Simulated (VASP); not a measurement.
# Ga3Se (Fm-3m) in VASP: single point with PBE

Aim: the single point of Ga3Se with PBE.

Program: VASP 6.6.1. These are calculated values, not measurements. Logs are shortened: lines on timing, memory, paths and dates and some standing lists are left out, and cuts for length are marked.

### Step 1. The cell of the first run

The structure is cubic, space group Fm-3m (No. 225). Conventional cell: a = 6.953 Å, b = 6.953 Å, c = 6.953 Å, α = 90.00°, β = 90.00°, γ = 90.00°. Within 4.0 Å of Ga (site symmetry -43m) lie 10 Ga at 3.01 to 3.48 Å and 4 Se at 3.01 Å. Ga (site symmetry m-3m) has 8 Ga at 3.01 Å and 6 Se at 3.48 Å within 4.0 Å. Se (site symmetry m-3m) has 14 Ga at 3.01 to 3.48 Å within 4.0 Å.

### Step 2. Single point, PBE

Contents of INCAR:

```
PREC = Accurate
ENCUT = 500
EDIFF = 1E-6
ISMEAR = 0
SIGMA = 0.1
LREAL = False
LASPH = True
NELM = 120
ALGO = Normal
ISIF = 2
LWAVE = False
LCHARG = False
GGA = PE
NBANDS = 30
GGA_COMPAT = False
```

Contents of KPOINTS:

```
regular mesh
0
Gamma
  12 12 12
```

Contents of POSCAR:

```
Ga3Se
1.0
    0.0000000000      3.4764428087      3.4764428087
    3.4764428087      0.0000000000      3.4764428087
    3.4764428087      3.4764428087      0.0000000000
Ga Se
3 1
Direct
    0.2500000000      0.2500000000      0.2500000000
    0.7500000000      0.7500000000      0.7500000000
    0.5000000000      0.5000000000      0.5000000000
    0.0000000000      0.0000000000      0.0000000000
```

Potentials or basis: VASP PAW PBE potentials, release 64 (Ga_d, Se).

Command:

```bash
> cat potpaw_PBE.64/Ga_d/POTCAR potpaw_PBE.64/Se/POTCAR > POTCAR
> mpirun -np 1 vasp_std > vasp.out
```

OUTCAR:

```text
PREC = Accurate
   ENCUT = 500
   EDIFF = 1E-6
   ISMEAR = 0
   LREAL = False
   LASPH = True
   NELM = 120
   ISIF = 2
   GGA = PE

 ion  position               nearest neighbor table
   1  0.250  0.250  0.250-
   2  0.750  0.750  0.750-
   3  0.500  0.500  0.500-
   4  0.000  0.000  0.000-

  LATTYP: Found a face centered cubic cell.
 ALAT       =     6.9528856174

  Lattice vectors:

 A1 = (   0.0000000000,   3.4764428087,   3.4764428087)
 A2 = (   3.4764428087,   0.0000000000,   3.4764428087)
 A3 = (   3.4764428087,   3.4764428087,   0.0000000000)

Analysis of symmetry for initial positions (statically):
=====================================================================
 Subroutine PRICEL returns:
 Original cell was already a primitive cell.

 Routine SETGRP: Setting up the symmetry group for a
 face centered cubic supercell.

 Subroutine GETGRP returns: Found 48 space group operations
 (whereof 48 operations were pure point group operations)
 out of a pool of 48 trial point group operations.

The static configuration has the point symmetry O_h .

Analysis of symmetry for dynamics (positions and initial velocities):
=====================================================================
 Subroutine PRICEL returns:
 Original cell was already a primitive cell.

 Routine SETGRP: Setting up the symmetry group for a
 face centered cubic supercell.

 Subroutine GETGRP returns: Found 48 space group operations
 (whereof 48 operations were pure point group operations)
 out of a pool of 48 trial point group operations.

The dynamic configuration has the point symmetry O_h .

 Subroutine INISYM returns: Found 48 space group operations
 (whereof 48 operations are pure point group operations),
 and found     1 'primitive' translations

----------------------------------------------------------------------------------------

                                     Primitive cell

  volume of cell :      84.0302

  direct lattice vectors                    reciprocal lattice vectors
     0.000000000  3.476442809  3.476442809    -0.143825176  0.143825176  0.143825176
     3.476442809  0.000000000  3.476442809     0.143825176 -0.143825176  0.143825176
     3.476442809  3.476442809  0.000000000     0.143825176  0.143825176 -0.143825176

  length of vectors
     4.916432569  4.916432569  4.916432569     0.249112513  0.249112513  0.249112513

  position of ions in fractional coordinates (direct lattice)
     0.250000000  0.250000000  0.250000000
     0.750000000  0.750000000  0.750000000
     0.500000000  0.500000000  0.500000000
     0.000000000  0.000000000  0.000000000

  ion indices of the primitive-cell ions
   primitive index   ion index
                 1           1
                 2           2
                 3           3
                 4           4

----------------------------------------------------------------------------------------

 KPOINTS: regular mesh

Automatic generation of k-mesh.
 Grid dimensions read from file:
 generate k-points for:   12   12   12

 Generating k-lattice:

  Cartesian coordinates                     Fractional coordinates (reciprocal lattice)
    -0.011985431  0.011985431  0.011985431     0.083333333  0.000000000  0.000000000
     0.011985431 -0.011985431  0.011985431     0.000000000  0.083333333  0.000000000
     0.011985431  0.011985431 -0.011985431     0.000000000  0.000000000  0.083333333

  Length of vectors
     0.020759376  0.020759376  0.020759376

  Shift w.r.t. Gamma in fractional coordinates (k-lattice)
     0.000000000  0.000000000  0.000000000

 Subroutine IBZKPT returns following result:
 ===========================================

 Found     72 irreducible k-points:

 Following reciprocal coordinates:
            Coordinates               Weight
  0.000000  0.000000  0.000000      1.000000
  0.083333  0.000000  0.000000      8.000000
  0.166667  0.000000  0.000000      8.000000
  0.250000  0.000000  0.000000      8.000000
  0.333333  0.000000  0.000000      8.000000
  0.416667  0.000000  0.000000      8.000000
[... 16 lines left out ...]
  0.500000  0.166667  0.000000     24.000000
 -0.416667  0.166667  0.000000     24.000000
 [... further k-points ...]
   k-points           NKPTS =     72   k-points in BZ     NKDIM =     72   number of bands    NBANDS=     30
   number of dos      NEDOS =    301   number of ions     NIONS =      4
   total plane-waves  NPLWV =  46656
   dimension x,y,z NGX =    36 NGY =   36 NGZ =   36
   dimension x,y,z NGXF=    72 NGYF=   72 NGZF=   72
   ions per type =               3   1
   NGX,Y,Z   is equivalent  to a cutoff of  12.17, 12.17, 12.17 a.u.
   NGXF,Y,Z  is equivalent  to a cutoff of  24.35, 24.35, 24.35 a.u.
 SYSTEM =  unknown system
   PREC   = accura    normal or accurate (medium, high low for compatibility)
   ISTART =      0    job   : 0-new  1-cont  2-samecut
   ICHARG =      2    charge: 1-file 2-atom 10-const
   ISPIN  =      1    spin polarized calculation?
   LNONCOLLINEAR =      F non collinear calculations
   LSORBIT =      F    spin-orbit coupling
   LASPH  =      T    aspherical Exc in radial PAW
   ENCUT  =  500.0 eV  36.75 Ry    6.06 a.u.   8.96  8.96  8.96*2*pi/ulx,y,z
   NELM   =    120;   NELMIN=  2; NELMDL= -5     # of ELM steps
   EDIFF  = 0.1E-05   stopping-criterion for ELM
   LREAL  =      F    real-space projection
   EDIFFG = 0.1E-04   stopping-criterion for IOM
   NSW    =      0    number of steps for IOM
   IBRION =     -1    ionic relax: 0-MD 1-quasi-New 2-CG
   NFREE  =      0    steps in history (QN), initial steepest desc. (CG)
   ISIF   =      2    stress and relaxation
   ISYM   =      2    0-nonsym 1-usesym 2-fastsym
   POTIM  = 0.5000    time-step for ionic-motion
   TEBEG  =    0.0;   TEEND  =   0.0 temperature during run
   PSTRESS=    0.0 pullay stress
   NELECT =      45.0000    total number of electrons
   NUPDOWN=      -1.0000    fix difference up-down
   EMIN   =  10.00;   EMAX   =-10.00  energy-range for DOS
   EFERMI =   0.00;   METHOD = LEGACY
   ISMEAR =     0;   SIGMA  =   0.10  broadening in eV -4-tet -1-fermi 0-gaus
   EFERMI_NEDOS =   21; number of points for ismear=-14 and -15
   IALGO  =     38    algorithm
   IMIX   =      4    mixing-type and parameters
     AMIX     =   0.40;   BMIX     =  1.00
     AMIX_MAG =   1.60;   BMIX_MAG =  1.00
  volume/ion in A,a.u.               =      21.01       141.77
  Fermi-wavevector in a.u.,A,eV,Ry     =   1.329435  2.512269 24.046917  1.767399
  Thomas-Fermi vector in A             =   2.458598
   LORBIT       =      0    0 simple, 1 ext, 2 COOP (PROOUT), +10 PAW based schemes
   GGA     = PE    functional components
   LHFCALC =     F    Hartree Fock is set to
   AEXX    =    0.0000 exact exchange contribution
   IVDW    =     0    specifies the selected vdW correction
   LEPSILON=     F    determine dielectric tensor
   LRPA    =     F    only Hartree local field effects (RPA)
 non-spin polarized calculation
 Gauss-broadening in eV      SIGMA  =   0.10
  energy-cutoff  :      500.00
  volume of cell :       84.03
 maximum number of plane-waves:      2159
   NGX = 17   NGY = 17   NGZ = 17

 number of electron      45.0000017 magnetization

 Free energy of the ion-electron system (eV)
  ---------------------------------------------------
  ext. energy  EPLUGINS =         0.00000000
  ---------------------------------------------------
  free energy    TOTEN  =       -11.98725463 eV

  energy without entropy =      -11.97729118  energy(sigma->0) =      -11.98227291

 E-fermi :   4.9116     XC(G=0): -10.4522

 val. band max:        4.8970281144   @ k =  -0.4167   0.0833   0.0000
 cond. band min:       4.9431370701   @ k =  -0.0833   0.0833   0.0000
 fundamental gap:      0.0461089556
 Fermi energy:         4.9115519475

 k-point     1 :       0.0000    0.0000    0.0000
  band No.  band energies     occupation
      1     -10.1163      2.00000
      2     -10.1163      2.00000
      3     -10.1163      2.00000
      4     -10.1100      2.00000
      5     -10.1100      2.00000
      6      -9.9550      2.00000
[... 22 lines left out ...]
     29       9.9899      0.00000
     30       9.9899      0.00000

 k-point     2 :       0.0833    0.0000    0.0000
  band No.  band energies     occupation
      1     -10.1173      2.00000
      2     -10.1173      2.00000
      3     -10.1172      2.00000
      4     -10.1087      2.00000
      5     -10.1087      2.00000
      6      -9.9541      2.00000
[... 22 lines left out ...]
     29      10.2646      0.00000
     30      10.2646      0.00000

 k-point     3 :       0.1667    0.0000    0.0000
  band No.  band energies     occupation
      1     -10.1200      2.00000
      2     -10.1200      2.00000
      3     -10.1199      2.00000
      4     -10.1050      2.00000
      5     -10.1050      2.00000
      6      -9.9495      2.00000
[... 22 lines left out ...]
     29      10.9847      0.00000
     30      10.9847      0.00000

 k-point     4 :       0.2500    0.0000    0.0000
  band No.  band energies     occupation
      1     -10.1237      2.00000
      2     -10.1237      2.00000
      3     -10.1228      2.00000
      4     -10.0998      2.00000
      5     -10.0998      2.00000
      6      -9.9419      2.00000
[... 22 lines left out ...]
     29      10.9970      0.00000
     30      11.8790      0.00000

 k-point     5 :       0.3333    0.0000    0.0000
  band No.  band energies     occupation
      1     -10.1271      2.00000
      2     -10.1271      2.00000
      3     -10.1226      2.00000
      4     -10.0943      2.00000
      5     -10.0943      2.00000
      6      -9.9461      2.00000
[... 22 lines left out ...]
     29      11.2405      0.00000
     30      11.5500      0.00000
[... 526 lines left out ...]
     29      10.4217      0.00000
     30      11.2413      0.00000

 k-point    22 :       0.4167    0.1667    0.0000
  band No.  band energies     occupation
      1     -10.1347      2.00000
      2     -10.1305      2.00000
      3     -10.1182      2.00000
      4     -10.1029      2.00000
      5     -10.0871      2.00000
      6      -9.9589      2.00000
[... 22 lines left out ...]
     29      10.4479      0.00000
     30      11.6855      0.00000

 k-point    23 :       0.5000    0.1667    0.0000
  band No.  band energies     occupation
      1     -10.1351      2.00000
      2     -10.1313      2.00000
      3     -10.1189      2.00000
      4     -10.0999      2.00000
      5     -10.0850      2.00000
      6      -9.9584      2.00000
[... 22 lines left out ...]
     29      10.3911      0.00000
     30      12.0795      0.00000

 k-point    24 :      -0.4167    0.1667    0.0000
  band No.  band energies     occupation
      1     -10.1361      2.00000
      2     -10.1307      2.00000
      3     -10.1195      2.00000
      4     -10.0969      2.00000
      5     -10.0860      2.00000
      6      -9.9554      2.00000
[... 22 lines left out ...]
     29      11.1493      0.00000
     30      11.5325      0.00000

 [... further k-points ...]

------------------------ aborting loop because EDIFF is reached ----------------------------------------

  FORCE on cell =-STRESS in cart. coord.  units (eV):
  Direction    XX          YY          ZZ          XY          YZ          ZX
  --------------------------------------------------------------------------------------
  -------------------------------------------------------------------------------------
  Total        0.0313273      0.0313273      0.0313273      0.0000000      0.0000000      0.0000000
  in kB        0.5973087      0.5973087      0.5973087      0.0000000      0.0000000      0.0000000
  external PRESSURE =       0.5973087 kB  Pullay stress =       0.0000000 kB

 VOLUME and BASIS-vectors are now :
 -----------------------------------------------------------------------------
  energy-cutoff  :      500.00
  volume of cell :       84.03
      direct lattice vectors                 reciprocal lattice vectors
     0.000000000  3.476442809  3.476442809    -0.143825176  0.143825176  0.143825176
     3.476442809  0.000000000  3.476442809     0.143825176 -0.143825176  0.143825176
     3.476442809  3.476442809  0.000000000     0.143825176  0.143825176 -0.143825176

 POSITION                                       TOTAL-FORCE (eV/Angst)
 -----------------------------------------------------------------------------------
      1.73822      1.73822      1.73822         0.000000     -0.000000     -0.000000
      5.21466      5.21466      5.21466         0.000000     -0.000000      0.000000
      3.47644      3.47644      3.47644        -0.000000      0.000000     -0.000000
      0.00000      0.00000      0.00000        -0.000000      0.000000     -0.000000
 -----------------------------------------------------------------------------------
    total drift:                                0.000000      0.000000      0.000000

  FREE ENERGIE OF THE ION-ELECTRON SYSTEM (eV)
  ---------------------------------------------------
  free  energy   TOTEN  =       -11.9872546289 eV

  energy  without entropy=      -11.9772911817  energy(sigma->0) =      -11.98227291
```

It took 85 s on 1 thread of Intel Xeon (Emerald Rapids), shared host; peak memory 0.3 GiB.

What came out:

```
Free energy            : -11.9873 eV
Pressure               : 0.1 GPa
Band gap on the k mesh : zero (an odd number of electrons rules out a gap without spin polarisation)
```

The gap in the log of VASP goes by the Fermi energy; the results here count the filled bands.